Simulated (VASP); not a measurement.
Write the native input for VASP 6.6.1 that does the following.

| Item | Value |
| --- | --- |
| Task | single point |
| Functional | PBE |
| Dispersion | D3(BJ) |
| Potentials or basis | VASP PAW PBE potentials, release 64 (In_d, Sb) |
| Cutoff | 400 eV |
| k mesh | 6 × 6 × 1 |
| Occupations | gaussian, width 0.05 eV |
| Spin | no spin polarisation |
| Dipole correction | yes |
| Further INCAR settings | ALGO = Normal; EDIFF = 1e-06; NBANDS = 26; NELMDL = -8 |

The structure of InSb lies in POSCAR:

```
InSb
1.0
    4.6453220799      0.0000000000      0.0000000000
   -2.3226610400      4.0229669299      0.0000000000
    0.0000000000      0.0000000000     19.0491156800
In Sb
2 2
Direct
    0.3333333333      0.6666666667      0.2768925303
    1.0000000000      0.0000000000      0.5012891853
    0.6666666667      0.3333333333      0.2362314385
    0.6666666667      0.3333333333      0.4606280936
```

This cell differs from its parent crystal: layers slid over each other.

These files were run (other wordings do the same):

INCAR

```
SYSTEM = InSb
PREC = Accurate ; ENCUT = 400
EDIFF = 1E-6 ; ISMEAR = 0
SIGMA = 0.05 ; LREAL = .FALSE.
LASPH = .TRUE. ; NELM = 120
ALGO = Normal ; ISIF = 2
LWAVE = .FALSE. ; LCHARG = .FALSE.
LDIPOL = .TRUE. ; IDIPOL = 3
DIPOL = 0.5 0.5 0.369 ; GGA = PE
IVDW = 12 ; NBANDS = 26
GGA_COMPAT = .FALSE. ; NELMDL = -8
```

KPOINTS

```
regular mesh
0
G
  6 6 1
  0 0 0
```

Potentials or basis: VASP PAW PBE potentials, release 64 (In_d, Sb).

The run is started by

```bash
$ cat potpaw_PBE.64/In_d/POTCAR potpaw_PBE.64/Sb/POTCAR > POTCAR
$ mpirun -np 1 vasp_std > vasp.out
```

It gave:

| Quantity | Value |
| --- | --- |
| Largest force | 0.185 eV/Å |
| Band gap on the k mesh | 0.14 eV (least direct gap 0.53 eV) |
| Dispersion energy per atom | -0.205 eV |

Caveat: the cell differs from its parent crystal (layers slid over each other); semilocal functionals underestimate gaps, and a narrow one can read as zero; spin-orbit coupling is left out, which moves the levels of the heavy elements.

Run time: 80 s on 1 thread of Intel(R) Xeon(R) Processor (Emerald Rapids), on a shared host, peak memory 0.34 GiB.
